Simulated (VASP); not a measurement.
Write the native input for VASP 6.6.1 that does the following.

| Property | Result |
| --- | --- |
| Task | single point |
| Functional | revPBE |
| Dispersion | D3(BJ) |
| Potentials or basis | VASP PAW PBE potentials, release 64 (Sn_d, O) |
| Cutoff | 520 eV |
| k mesh | 7 × 7 × 6 |
| Occupations | fermi-dirac, width 0.05 eV |
| Spin | no spin polarisation |
| Dipole correction | no |
| Further INCAR settings | ALGO = Normal; EDIFF = 1e-07; NBANDS = 28 |

The structure of SnO lies in POSCAR:

```
SnO
1.0
    3.8136952200      0.0000000000      0.0000000000
    0.0000000000      3.8136952200      0.0000000000
    0.0000000000      0.0000000000      4.8869133000
Sn O
2 2
Direct
    0.5000000000      0.0000000000      0.7646261400
    0.0000000000      0.5000000000      0.2353738600
    0.0000000000      0.0000000000      0.0000000000
    0.5000000000      0.5000000000      0.0000000000
```

The input as run:

INCAR

```
PREC = Accurate
ENCUT = 520
EDIFF = 1E-7
ISMEAR = -1
SIGMA = 0.05
LREAL = False
LASPH = True
NELM = 80
ALGO = Normal
ISIF = 2
LWAVE = False
LCHARG = False
GGA = RE
IVDW = 12
NBANDS = 28
```

KPOINTS

```
Automatic mesh
0
Gamma
  7 7 6
```

Potentials or basis: VASP PAW PBE potentials, release 64 (Sn_d, O).

Run with:

```sh
$ cat potpaw_PBE.64/Sn_d/POTCAR potpaw_PBE.64/O/POTCAR > POTCAR
$ mpirun -np 1 vasp_std > vasp.out
```

It gave:

```
Pressure                   : 1.8 GPa
Largest force              : 0.626 eV/Å
Band gap on the k mesh     : 0.38 eV (least direct gap 2.06 eV)
Dispersion energy per atom : -0.439 eV
```

Caveat: semilocal functionals underestimate gaps, and a narrow one can read as zero; the PAW data sets were made with another functional, which shifts forces and pressure a little; spin-orbit coupling is left out, which moves the levels of the heavy elements.

It took 35 s on 1 thread of Intel(R) Xeon(R) 6975P-C (Granite Rapids), with other jobs on the host, peak memory 0.22 GiB.
